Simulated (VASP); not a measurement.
Runs of VASP 6.6.1 on RaH2. The structure is that of space group Fm-3m (No. 225), or close to it. The cells are those of the table. 

```csv
task,level,cell,k mesh,gap on the mesh (eV),pressure (GPa)
single point,PBE,"a = 4.545 Å, angles 119.9, 119.9, 90.1°, 3 atoms",8 × 8 × 8,(a),1.5
single point,PBEsol,"a = 4.632 Å, angles 119.9, 119.9, 90.1°, 3 atoms",8 × 8 × 8,(c),-1.2
single point,PBE,"a = 4.609 Å, angles 120.9, 119.6, 89.5°, 3 atoms",8 × 8 × 8,1.60,(b)
relaxation of shape and atoms at fixed volume,PBE,"relaxed from a = 4.685 Å, angles 119.9, 119.9, 90.1°, 3 atoms",6 × 6 × 6,1.65,-0.9
single point,PBE,"a = 4.781 Å, angles 119.9, 119.9, 90.1°, 3 atoms",8 × 8 × 8,1.68,-2.1
```

Alike in all rows: potentials or basis VASP PAW PBE potentials, release 64 (Ra_sv, H); no spin polarisation; cutoff (eV) 500; smearing gaussian 0.05 eV.

**Question.** Fill in the values left out.

**Answer.** (a) 1.59; (b) 0.5; (c) 1.37.

Caveats: spin-orbit coupling is left out, which moves the levels of the heavy elements; the PAW data sets were made with another functional, which shifts forces and pressure a little (at least some runs).

A k mesh can miss the band edges, and the runs leave out spin-orbit coupling on Ra.

Wall times with 3 atoms in the input: PBE cell relaxation, 83 s; PBEsol single point, 2.2 min; PBE single point (3 runs), 3.1 to 3.8 min each. They ran on one MPI rank of Intel Xeon 8259CL. Launch command: `mpirun -np 1 vasp_std > vasp.out`. The times give a sense of scale, and aren't a controlled comparison. The hosts were shared, so the times are rough.
